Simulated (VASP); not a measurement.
# InGaAs2 (P1) in VASP: a series of runs

The runs below take InGaAs2 through single point, with r2SCAN.

Program: VASP 6.6.1. These are calculated values, not measurements. Logs are shortened: lines on timing, memory, paths and dates and some standing lists are left out, and cuts for length are marked.

### 1 The cell of the first run

The typed cell holds 16 atoms: a = 8.316 Å, b = 8.316 Å, c = 5.916 Å, α = 90.00°, β = 90.00°, γ = 90.00°.

### 2 Single point, r2SCAN

Input file POSCAR:

```
InGaAs2
1.0
    8.3159040000      0.0000000000      0.0000000000
    0.0000000000      8.3159040000      0.0000000000
    0.0000000000      0.0000000000      5.9163220000
Ga As In
4 8 4
Direct
   -0.0009780055      0.0002629900     -0.0042823903
   -0.0029996739      0.5005737199     -0.0023031201
    0.4983469025      0.0005698719     -0.0004426737
    0.5009725942      0.5019726057     -0.0008819669
   -0.0042038725      0.2477270060      0.2283832760
    0.2475606982      0.0013512662      0.7691802441
   -0.0021046419      0.7500473791      0.2342536461
    0.2502121237      0.5012177870      0.7672312291
    0.5011948190      0.2535148313      0.2303645745
    0.7506741300      0.0041638287      0.7694101166
    0.4986908218      0.7511434716      0.2307837538
    0.7554633868      0.4968615559      0.7717997770
    0.2515803453      0.2507865651      0.5021462659
    0.2521906217      0.7503625583      0.4989851803
    0.7488561677      0.2474400859      0.5023599121
    0.7504058488      0.7462779753      0.5010278345
```

Input file INCAR.step1:

```
  PREC = Accurate
  ENCUT = 520
  ISMEAR = -1
  SIGMA = 0.052
  LREAL = Auto
  LASPH = True
  NELM = 80
  NBANDS = 86
  GGA = PE
  ALGO = Normal
  EDIFF = 1E-4
  LWAVE = True
  LCHARG = False
```

Input file INCAR.step2:

```
  PREC = Accurate
  ENCUT = 520
  EDIFF = 1E-7
  ISMEAR = -1
  SIGMA = 0.052
  LREAL = Auto
  LASPH = True
  NELM = 80
  ALGO = Normal
  ISIF = 2
  LWAVE = False
  LCHARG = False
  METAGGA = R2SCAN
  LMIXTAU = True
  NBANDS = 86
  ISTART = 1
```

Input file KPOINTS:

```
Automatic mesh
0
Gamma
  2 2 2
```

Potentials or basis: VASP PAW PBE potentials, release 64 (Ga_d, As, In_d).

Started as:

```sh
$ cat potpaw_PBE.64/Ga_d/POTCAR potpaw_PBE.64/As/POTCAR potpaw_PBE.64/In_d/POTCAR > POTCAR
$ cp INCAR.step1 INCAR
$ mpirun -np 1 vasp_std > vasp.out
$ cp INCAR.step2 INCAR
$ mpirun -np 1 vasp_std > vasp.out
```

OUTCAR:

```text
PREC = Accurate
   ENCUT = 520
   EDIFF = 1E-7
   ISMEAR = -1
   LREAL = Auto
   LASPH = True
   NELM = 80
   ISIF = 2
   METAGGA = R2SCAN
   ISTART = 1

 ion  position               nearest neighbor table
   1  0.999  0.000  0.996-  10 2.46   6 2.46   5 2.48   7 2.51
   2  0.997  0.501  0.998-  12 2.41   7 2.50   5 2.51   8 2.51
   3  0.498  0.001  1.000-  11 2.48   6 2.49  10 2.50   9 2.51
   4  0.501  0.502  0.999-   9 2.48  11 2.48   8 2.50  12 2.51
   5  0.996  0.248  0.228-   1 2.48   2 2.51  15 2.62  13 2.67
   6  0.248  0.001  0.769-   1 2.46   3 2.49  13 2.61  14 2.63
[... 8 lines left out ...]
  15  0.749  0.247  0.502-  10 2.57   9 2.61   5 2.62  12 2.62
  16  0.750  0.746  0.501-   7 2.59  12 2.62  11 2.63  10 2.67

  LATTYP: Found a simple tetragonal cell.
 ALAT       =     8.3159040000
 C/A-ratio  =     0.7114466449

  Lattice vectors:

 A1 = (   8.3159040000,   0.0000000000,   0.0000000000)
 A2 = (   0.0000000000,   8.3159040000,   0.0000000000)
 A3 = (   0.0000000000,   0.0000000000,   5.9163220000)

Analysis of symmetry for initial positions (statically):
=====================================================================
 Subroutine PRICEL returns:
 Original cell was already a primitive cell.

 Routine SETGRP: Setting up the symmetry group for a
 simple tetragonal supercell.

 Subroutine GETGRP returns: Found  1 space group operations
 (whereof  1 operations were pure point group operations)
 out of a pool of 16 trial point group operations.

The static configuration has the point symmetry C_1 .

Analysis of symmetry for dynamics (positions and initial velocities):
=====================================================================
 Subroutine PRICEL returns:
 Original cell was already a primitive cell.

 Routine SETGRP: Setting up the symmetry group for a
 simple tetragonal supercell.

 Subroutine GETGRP returns: Found  1 space group operations
 (whereof  1 operations were pure point group operations)
 out of a pool of 16 trial point group operations.

The dynamic configuration has the point symmetry C_1 .

 Subroutine INISYM returns: Found  1 space group operations
 (whereof  1 operations are pure point group operations),
[... 106 lines left out ...]
   NELM   =     80;   NELMIN=  2; NELMDL=  0     # of ELM steps
   EDIFF  = 0.1E-06   stopping-criterion for ELM
   LREAL  =      T    real-space projection
   EDIFFG = 0.1E-05   stopping-criterion for IOM
   NSW    =      0    number of steps for IOM
   IBRION =     -1    ionic relax: 0-MD 1-quasi-New 2-CG
   NFREE  =      0    steps in history (QN), initial steepest desc. (CG)
   ISIF   =      2    stress and relaxation
   ISYM   =      2    0-nonsym 1-usesym 2-fastsym
   POTIM  = 0.5000    time-step for ionic-motion
   TEBEG  =    0.0;   TEEND  =   0.0 temperature during run
   PSTRESS=    0.0 pullay stress
   NELECT =     144.0000    total number of electrons
   NUPDOWN=      -1.0000    fix difference up-down
   EMIN   =  10.00;   EMAX   =-10.00  energy-range for DOS
   EFERMI =   0.00;   METHOD = LEGACY
   ISMEAR =    -1;   SIGMA  =   0.05  broadening in eV -4-tet -1-fermi 0-gaus
   EFERMI_NEDOS =   21; number of points for ismear=-14 and -15
   IALGO  =     38    algorithm
   IMIX   =      4    mixing-type and parameters
     AMIX     =   0.40;   BMIX     =  1.00
     AMIX_MAG =   1.60;   BMIX_MAG =  1.00
  volume/ion in A,a.u.               =      25.57       172.56
  Fermi-wavevector in a.u.,A,eV,Ry     =   1.155860  2.184260 18.177567  1.336013
  Thomas-Fermi vector in A             =   2.292486
   LORBIT       =      0    0 simple, 1 ext, 2 COOP (PROOUT), +10 PAW based schemes
   METAGGA = R2SCAN    functional components
   LHFCALC =     F    Hartree Fock is set to
   AEXX    =    0.0000 exact exchange contribution
   IVDW    =     0    specifies the selected vdW correction
   LEPSILON=     F    determine dielectric tensor
   LRPA    =     F    only Hartree local field effects (RPA)
 non-spin polarized calculation
  energy-cutoff  :      520.00
  volume of cell :      409.14
 maximum number of plane-waves:     11060
 NGX is ok and might be reduce to    64
   NGX = 31   NGY = 31   NGZ = 23

 number of electron     143.9999974 magnetization

 Free energy of the ion-electron system (eV)
  ---------------------------------------------------
  ext. energy  EPLUGINS =         0.00000000
  ---------------------------------------------------
  free energy    TOTEN  =      -259.56423310 eV

  energy without entropy =     -259.55482872  energy(sigma->0) =     -259.55953091

 E-fermi :   4.0609     XC(G=0):  -9.8456

 val. band max:        3.9080962106   @ k =   0.0000   0.0000   0.0000
 cond. band min:       4.1772063196   @ k =   0.0000   0.0000   0.0000
 fundamental gap:      0.2691101090
 Fermi energy:         4.0609181089

 k-point     1 :       0.0000    0.0000    0.0000
  band No.  band energies     occupation
      1     -11.4750      2.00000
      2     -11.4733      2.00000
      3     -11.4663      2.00000
      4     -11.4569      2.00000
      5     -11.4346      2.00000
      6     -11.4314      2.00000
[... 685 lines left out ...]
     83       9.2634      0.00000
     84       9.2836      0.00000
 [bands above 84 left out]

------------------------ aborting loop because EDIFF is reached ----------------------------------------

  FORCE on cell =-STRESS in cart. coord.  units (eV):
  Direction    XX          YY          ZZ          XY          YZ          ZX
  --------------------------------------------------------------------------------------
  -------------------------------------------------------------------------------------
  Total        0.7500637      0.4864863     -0.9914476      0.0105329     -0.5587817     -0.1753166
  in kB        2.9372302      1.9050680     -3.8824836      0.0412465     -2.1881747     -0.6865352
  external PRESSURE =       0.3199382 kB  Pullay stress =       0.0000000 kB

 VOLUME and BASIS-vectors are now :
 -----------------------------------------------------------------------------
  energy-cutoff  :      520.00
  volume of cell :      409.14
      direct lattice vectors                 reciprocal lattice vectors
     8.315904000  0.000000000  0.000000000     0.120251508  0.000000000  0.000000000
     0.000000000  8.315904000  0.000000000     0.000000000  0.120251508  0.000000000
     0.000000000  0.000000000  5.916322000     0.000000000  0.000000000  0.169023931

 POSITION                                       TOTAL-FORCE (eV/Angst)
 -----------------------------------------------------------------------------------
      8.30777      0.00219      5.89099        -0.026676     -0.090689      0.294588
      8.29096      4.16272      5.90270         0.463883     -0.040590      0.372395
      4.14420      0.00474      5.91370         0.083596      0.128769      0.032204
      4.16604      4.17436      5.91110        -0.000829     -0.016083     -0.050300
      8.28094      2.06007      1.35119         0.367326      0.175737      0.079266
      2.05869      0.01124      4.55072         0.199123     -0.124416      0.031264
[... 8 lines left out ...]
      6.22742      2.05769      2.97212         0.051993      0.212420     -0.255931
      6.24030      6.20598      2.96424        -0.140065      0.234866      0.168967
 -----------------------------------------------------------------------------------
    total drift:                                0.033011     -0.035284      0.050281

  FREE ENERGIE OF THE ION-ELECTRON SYSTEM (eV)
  ---------------------------------------------------
  free  energy   TOTEN  =      -259.5642331009 eV

  energy  without entropy=     -259.5548287160  energy(sigma->0) =     -259.55953091
```

Wall time 19 min (1 thread of Intel Xeon Platinum 8488C (Sapphire Rapids), shared host); peak memory 0.61 GiB.

What came out:

| Quantity | Value |
| --- | --- |
| Free energy | -259.5642 eV |
| Pressure | 0.0 GPa |
| Largest force | 0.667 eV/Å |
| Band gap on the k mesh | 0.27 eV |

Forces in eV/Å, atoms in the order of the input:
```
Ga  -0.027 -0.091  0.295
Ga   0.464 -0.041  0.372
Ga   0.084  0.129  0.032
Ga  -0.001 -0.016 -0.050
As   0.367  0.176  0.079
As   0.199 -0.124  0.031
As   0.198  0.028 -0.358
As  -0.001  0.010  0.252
As  -0.145 -0.169 -0.042
As  -0.240 -0.619  0.058
As   0.218  0.000 -0.129
As  -0.570  0.176 -0.161
In  -0.229  0.034 -0.328
In  -0.230  0.060  0.035
In   0.052  0.212 -0.256
In  -0.140  0.235  0.169
```

Levels at points of the mesh, in eV from the valence-band top:
```csv
k point,band 70,band 71,band 72,band 73,band 74,band 75
"(0.00, 0.00, 0.00)",-0.16,-0.01,0.00,0.27,1.70,1.78
"(0.50, 0.00, 0.00)",-1.23,-0.29,-0.23,1.85,1.92,2.61
"(0.00, 0.50, 0.00)",-1.24,-0.30,-0.22,1.79,1.83,2.64
"(0.50, 0.50, 0.00)",-1.53,-1.52,-1.45,2.31,2.34,2.37
"(0.00, 0.00, 0.50)",-1.07,-0.81,-0.75,0.89,0.91,1.43
"(0.50, 0.00, 0.50)",-1.55,-1.06,-1.05,1.99,2.09,2.67
"(0.00, 0.50, 0.50)",-1.57,-1.05,-0.97,1.98,1.99,2.66
"(0.50, 0.50, 0.50)",-1.04,-1.00,-0.96,2.78,2.80,2.82
```

Caveat: the k points lie up to 0.53 Å⁻¹ apart; the atoms stand as in a frame of molecular dynamics; the PAW data sets were made with another functional, which shifts forces and pressure a little; spin-orbit coupling is left out, which moves the levels of the heavy elements.

### 3 Single point, r2SCAN

Input file POSCAR:

```
InGaAs2
1.0
    8.3206210000      0.0000000000      0.0000000000
    0.0000000000      8.3206210000      0.0000000000
    0.0000000000      0.0000000000      5.9196780000
Ga As In
4 8 4
Direct
   -0.0029623991      0.0007167734     -0.0071534296
   -0.0060289971      0.5008955461     -0.0048744205
    0.4963980453      0.0016677842     -0.0017718869
    0.5012844594      0.5036822372     -0.0033283905
   -0.0078096334      0.2455588351      0.2269366678
    0.2453620950      0.0025331042      0.7678591640
   -0.0040195317      0.7503367838      0.2379311848
    0.2503238640      0.5022800582      0.7631960725
    0.5009984231      0.2557422096      0.2291447271
    0.7505355670      0.0071168967      0.7680117060
    0.4972712974      0.7519721184      0.2308890788
    0.7616781247      0.4930765384      0.7739865243
    0.2532016541      0.2513203041      0.5058319050
    0.2534487510      0.7503966351      0.4973990139
    0.7474894001      0.2454328830      0.5057400082
    0.7506746191      0.7432280595      0.5020430165
```

Input file INCAR.step1:

```
ALGO = Normal
EDIFF = 1E-4
ENCUT = 520
GGA = PE
ISMEAR = -1
LASPH = T
LCHARG = F
LREAL = Auto
LWAVE = T
NBANDS = 86
NELM = 100
PREC = Accurate
SIGMA = 0.052
```

Input file INCAR.step2:

```
ALGO = Normal
EDIFF = 1E-7
ENCUT = 520
ISIF = 2
ISMEAR = -1
ISTART = 1
LASPH = T
LCHARG = T
LELF = T
LMIXTAU = T
LREAL = Auto
LVHAR = T
LWAVE = F
METAGGA = R2SCAN
NBANDS = 86
NELM = 100
PREC = Accurate
SIGMA = 0.052
```

Input file KPOINTS:

```
k-points
0
Gamma
  2 2 2
```

Potentials or basis: VASP PAW PBE potentials, release 64 (Ga_d, As, In_d).

Started as:

```sh
$ cat potpaw_PBE.64/Ga_d/POTCAR potpaw_PBE.64/As/POTCAR potpaw_PBE.64/In_d/POTCAR > POTCAR
$ cp INCAR.step1 INCAR
$ mpirun -np 1 vasp_std > vasp.out
$ cp INCAR.step2 INCAR
$ mpirun -np 1 vasp_std > vasp.out
```

OUTCAR:

```text
EDIFF = 1E-7
   ENCUT = 520
   ISIF = 2
   ISMEAR = -1
   ISTART = 1
   LASPH = T
   LREAL = Auto
   METAGGA = R2SCAN
   NELM = 100
   PREC = Accurate

 ion  position               nearest neighbor table
   1  0.997  0.001  0.993-  10 2.45   6 2.46   5 2.46   7 2.54
   2  0.994  0.501  0.995-  12 2.34   7 2.52   5 2.53   8 2.54
   3  0.496  0.002  0.998-  11 2.49   6 2.49  10 2.52   9 2.52
   4  0.501  0.504  0.997-   9 2.48  11 2.49   8 2.50  12 2.54
   5  0.992  0.246  0.227-   1 2.46   2 2.53  15 2.62  13 2.73
   6  0.245  0.003  0.768-   1 2.46   3 2.49  13 2.59  14 2.64
[... 8 lines left out ...]
  15  0.747  0.245  0.506-  10 2.52  12 2.60   5 2.62   9 2.63
[... 907 lines left out ...]
  Total        0.8229990      0.5369572     -0.9327733      0.0892935     -0.9128645     -0.0328330
  in kB        3.2173648      2.0991366     -3.6465075      0.3490769     -3.5686777     -0.1283545
  external PRESSURE =       0.5566647 kB  Pullay stress =       0.0000000 kB

 VOLUME and BASIS-vectors are now :
 -----------------------------------------------------------------------------
  energy-cutoff  :      520.00
  volume of cell :      409.84
      direct lattice vectors                 reciprocal lattice vectors
     8.320621000  0.000000000  0.000000000     0.120183337  0.000000000  0.000000000
     0.000000000  8.320621000  0.000000000     0.000000000  0.120183337  0.000000000
     0.000000000  0.000000000  5.919678000     0.000000000  0.000000000  0.168928107

 POSITION                                       TOTAL-FORCE (eV/Angst)
 -----------------------------------------------------------------------------------
      8.29597      0.00596      5.87733         0.006431     -0.167837      0.463147
      8.27046      4.16776      5.89082         1.062407     -0.059533      0.856394
      4.13034      0.01388      5.90919         0.135479      0.150462      0.085667
      4.17100      4.19095      5.89997         0.045507     -0.027832     -0.032867
      8.25564      2.04320      1.34339         0.618957      0.348158      0.214469
      2.04157      0.02108      4.54548         0.299075     -0.300187      0.090872
[... 8 lines left out ...]
      6.21958      2.04215      2.99382         0.079125      0.424199     -0.671938
      6.24608      6.18412      2.97193        -0.270403      0.344602      0.276944
 -----------------------------------------------------------------------------------
    total drift:                                0.012174     -0.006165     -0.011011

  FREE ENERGIE OF THE ION-ELECTRON SYSTEM (eV)
  ---------------------------------------------------
  free  energy   TOTEN  =      -259.3441845227 eV

  energy  without entropy=     -259.3332416872  energy(sigma->0) =     -259.33871310
```

OSZICAR.step1:

```text
N       E                     dE             d eps       ncg     rms          rms(c)
DAV:   1     0.155073707656E+04    0.15507E+04   -0.61732E+04  1500   0.210E+03
DAV:   2     0.261860944598E+03   -0.12889E+04   -0.12488E+04  1408   0.614E+02
DAV:   3    -0.339880483467E+02   -0.29585E+03   -0.28043E+03  1574   0.240E+02
DAV:   4    -0.630165424159E+02   -0.29028E+02   -0.28401E+02  1664   0.705E+01
DAV:   5    -0.645274317535E+02   -0.15109E+01   -0.14980E+01  1936   0.171E+01    0.128E+01
DAV:   6    -0.629335476193E+02    0.15939E+01   -0.34185E+00  1916   0.141E+01    0.591E+00
DAV:   7    -0.627909379958E+02    0.14261E+00   -0.17590E+00  1920   0.463E+00    0.202E+00
DAV:   8    -0.627995569723E+02   -0.86190E-02   -0.27094E-01  1754   0.447E+00    0.744E-01
DAV:   9    -0.628002145998E+02   -0.65763E-03   -0.27379E-02  1624   0.178E+00    0.560E-01
DAV:  10    -0.628006153963E+02   -0.40080E-03   -0.98009E-03  1946   0.114E+00    0.399E-01
DAV:  11    -0.628012225276E+02   -0.60713E-03   -0.41963E-03  1656   0.528E-01    0.800E-02
DAV:  12    -0.628012133081E+02    0.92195E-05   -0.12784E-03  1644   0.211E-01    0.519E-02
DAV:  13    -0.628012354713E+02   -0.22163E-04   -0.23196E-04  1024   0.792E-02
   1 F= -.62801235E+02 E0= -.62788867E+02  d E =-.247372E-01
```

Wall time 13 min (1 thread of Intel Xeon Platinum 8488C (Sapphire Rapids), shared host); peak memory 0.61 GiB.

Results:

```yaml
Free_energy: -259.3442 eV
Pressure: 0.1 GPa
Largest_force: 1.461 eV/Å
Band_gap_on_the_k_mesh: 0.25 eV
```

Forces on the atoms (eV/Å):
```
Ga   0.006 -0.168  0.463
Ga   1.062 -0.060  0.856
Ga   0.135  0.150  0.086
Ga   0.046 -0.028 -0.033
As   0.619  0.348  0.214
As   0.299 -0.300  0.091
As   0.343  0.013 -0.664
As  -0.020  0.062  0.520
As  -0.181 -0.224  0.038
As  -0.421 -1.155  0.202
As   0.431  0.002 -0.238
As  -1.315  0.413 -0.484
In  -0.414  0.022 -0.721
In  -0.400  0.154  0.065
In   0.079  0.424 -0.672
In  -0.270  0.345  0.277
```

Stress tensor (GPa, compression positive):
```
 0.32  0.03 -0.01
 0.03  0.21 -0.36
-0.01 -0.36 -0.36
```

Levels at points of the mesh, in eV from the valence-band top:
```csv
k point,band 69,band 70,band 71,band 72,band 73,band 74,band 75,band 76
"(0.00, 0.00, 0.00)",-0.83,-0.16,-0.01,0.00,0.25,1.63,1.77,1.86
"(0.50, 0.00, 0.00)",-1.32,-1.20,-0.33,-0.21,1.84,1.95,2.53,2.59
"(0.00, 0.50, 0.00)",-1.29,-1.21,-0.35,-0.16,1.72,1.80,2.55,2.60
"(0.50, 0.50, 0.00)",-1.55,-1.52,-1.49,-1.38,2.24,2.30,2.36,2.45
"(0.00, 0.00, 0.50)",-1.11,-1.04,-0.86,-0.70,0.86,0.88,1.40,1.49
"(0.50, 0.00, 0.50)",-1.56,-1.49,-1.11,-1.07,1.95,2.13,2.63,2.67
"(0.00, 0.50, 0.50)",-1.61,-1.53,-1.07,-0.89,1.91,1.96,2.59,2.75
"(0.50, 0.50, 0.50)",-1.11,-1.07,-0.98,-0.91,2.68,2.72,2.76,2.87
```

Caveat: the k points lie up to 0.53 Å⁻¹ apart; the atoms stand as in a frame of molecular dynamics; the PAW data sets were made with another functional, which shifts forces and pressure a little; spin-orbit coupling is left out, which moves the levels of the heavy elements.

(Part 1 of 2 ends here.)
